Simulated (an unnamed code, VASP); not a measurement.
**One calculation of Be3CdS2, two programs**

```
Be Cd S
1.0
     5.21698    0.00000    0.00000
    -2.60849    4.51804    0.00000
     0.00000    0.00000    3.66425
Be Cd S
3 1 2
Direct
  0.50000 0.50000 0.45952
  0.50000 0.00000 0.45952
  0.00000 0.50000 0.45952
  0.00000 0.00000 0.88881
  0.66667 0.33333 0.96314
  0.33333 0.66667 0.96314
```

Change from the starting cell: species swapped into the ErCo3Ge2 type (P6mm, No. 183).

Alike in both runs: task relaxation of cell and atoms; functional PBE; k mesh 6 × 6 × 6; occupations gaussian, width 0.1 eV; no spin polarisation.

|  | VASP | unnamed code |
| --- | --- | --- |
| version | VASP 6.6.1 | unnamed code |
| potentials or method | VASP PAW PBE potentials, release 64 (Be, Cd, S) | scalar-relativistic, plane waves, PAW |
| plane-wave cutoff (eV) | 600 | 420 |
| valence electrons in the cell | 30 | 38 |

|  | VASP | unnamed code | unnamed code less VASP |
| --- | --- | --- | --- |
| gap on the k mesh at the Fermi level, each at its own relaxed structure (eV) | none | none | - |
| relaxed volume (Å³/atom) | 14.26 | 14.21 | -0.047 |
| relaxed length of the cell vector where the two differ most in proportion (Å) | 5.598 | 5.592 | -0.0067 |

A gap of «none» marks a metal or a gap that the smearing closes. VASP's potentials hold 30 valence electrons a cell and the unnamed code's 38, so a difference there can come from the potentials and not from the codes.

Time and hardware:

- unnamed code: 54 s of wall time on 1 thread of an Intel Xeon at 2.7 GHz, started by `dft run input.yaml --threads 1 --pin off --max-ram 2560MiB --backend cpu --events-out ev --progress --plain --runs-dir out`.

Each run was timed once on a shared host, so it is rough. The unnamed code's time covers its whole relaxation, of 10 steps. The unnamed code was a development build. These times show the scale of the cost.
